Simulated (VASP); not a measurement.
Write the native input for VASP 6.6.1 that does the following.

- Task: relaxation of cell and atoms
- Functional: PBEsol
- Potentials or basis: VASP PAW PBE potentials, release 64 (Ti_sv)
- Cutoff: 500 eV
- k mesh: 10 × 10 × 5
- Occupations: fermi-dirac, width 0.1 eV
- Spin: no spin polarisation
- Dipole correction: no
- Further INCAR settings: ALGO = Normal; EDIFF = 1e-07; IBRION = 2; EDIFFG = -0.02; NSW = 80; ISIF = 3

The structure of Ti lies in POSCAR:

```
Ti
1.0
    2.9500000000      0.0000000000      0.0000000000
   -1.4750000000      2.5547749400      0.0000000000
    0.0000000000      0.0000000000      4.6800000000
Ti
2
Direct
    0.3333333327      0.6666666654      0.2500000000
    0.6666666673      0.3333333346      0.7500000000
```

One way to write it, as run:

INCAR

```
SYSTEM = Ti
PREC = Accurate ; ENCUT = 500
EDIFF = 1E-7 ; ISMEAR = -1
SIGMA = 0.1 ; LREAL = .FALSE.
LASPH = .TRUE. ; NELM = 120
ALGO = Normal ; ISIF = 3
LWAVE = .FALSE. ; LCHARG = .FALSE.
GGA = PS ; IBRION = 2
NSW = 80 ; EDIFFG = -0.02
GGA_COMPAT = .FALSE. ; NELMIN = 4
```

KPOINTS

```
Automatic mesh
0
G
  10 10 5
  0 0 0
```

Potentials or basis: VASP PAW PBE potentials, release 64 (Ti_sv).

Command:

```sh
$ cat potpaw_PBE.64/Ti_sv/POTCAR > POTCAR
$ mpirun -np 1 vasp_std > vasp.out
```

Results of the run:

```json
{
  "Relaxed volume": "16.70 Å³/atom",
  "Relaxed cell": "a = 2.898 Å, b = 2.898 Å, c = 4.593 Å, α = 90.00°, β = 90.00°, γ = 120.00°",
  "Space group after relaxing (to 0.1 Å)": "P6_3/mmc (No. 194)",
  "Energy gained by relaxing": "17.8 meV/atom",
  "Ionic steps": "3",
  "Pressure after relaxing": "0.0 GPa",
  "Band gap on the k mesh": "zero (bands 12 and 13 overlap by 1.10 eV)"
}
```

Caveat: the PAW data sets were made with another functional, which shifts forces and pressure a little.

Wall time 95 s on 1 thread of Intel Xeon 8481C, on a shared host, peak memory 0.16 GiB.
